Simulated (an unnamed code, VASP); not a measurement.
**SnSe2: VASP beside the unnamed code**

The input INCAR:

```
SYSTEM = SnSe2
PREC = Accurate
ENCUT = 600
EDIFF = 1E-6
ISMEAR = 0
SIGMA = 0.02
LREAL = .FALSE.
LASPH = .TRUE.
NELM = 80
ALGO = Normal
ISIF = 3
LWAVE = .FALSE.
LCHARG = .FALSE.
GGA = PE
IBRION = 2
NSW = 80
EDIFFG = -0.01
```

KPOINTS

```
regular mesh
0
G
  9 9 4
  0 0 0
```

File POSCAR:

```
SnSe2
1.0
    3.8810025693      0.0000000000      0.0000000000
   -1.9405012846      3.3610468171      0.0000000000
    0.0000000000      0.0000000000      7.0207883570
Sn Se
1 2
Direct
    0.0000000000      0.0000000000      0.5000000000
    0.6666666667      0.3333333333      0.2739311241
    0.3333333333      0.6666666667      0.7260688759
```

Input for the unnamed code:

```yaml
crystal:
  lattice:
    - [3.8810025693, 0.0, 0.0]
    - [-1.9405012846, 3.3610468171, 0.0]
    - [0.0, 0.0, 7.020788357]
  atoms:
    - { symbol: Sn, position: [0.0, 0.0, 0.5] }
    - { symbol: Se, position: [0.6666666667, 0.3333333333, 0.2739311241] }
    - { symbol: Se, position: [0.3333333333, 0.6666666667, 0.7260688759] }
basis:
  ecutwfc: 420
kpoints:
  mp_grid: { grid: [9, 9, 4] }
hamiltonian:
  xc: pbe
scf:
  occupations: { method: gaussian, width: 0.02 }
output:
  forces: true
  stress: true
  eigenvalues: true
relax:
  adjacent_minimum: "off"
  f_tol: 0.01
  max_steps: 60
  cell: { stress_tol: 0.1 }
```

Alike in both runs: task relaxation of cell and atoms; functional PBE; k mesh 9 × 9 × 4; occupations gaussian, width 0.02 eV; no spin polarisation.

|  | VASP | unnamed code |
| --- | --- | --- |
| version | VASP 6.6.1 | unnamed code |
| potentials or method | VASP PAW PBE potentials, release 64 (Sn_d, Se), cutoff 600 eV | scalar-relativistic, plane waves, PAW |
| valence electrons in the cell | 26 | 46 |

The unnamed code gave:

```
gap on the k mesh at the Fermi level, each at its own relaxed structure (eV) : 0.76
relaxed volume (Å³/atom)                                                     : 30.39
relaxed cell length with the largest relative difference (Å)                 : 7.020
```

What did VASP give for the same quantities?

gap on the k mesh at the Fermi level, each at its own relaxed structure (eV): 0.76; relaxed volume (Å³/atom): 30.49; relaxed cell length with the largest relative difference (Å): 7.043.

VASP's potentials hold 26 valence electrons a cell and the unnamed code's 46, so a difference there can come from the potentials and not from the codes.
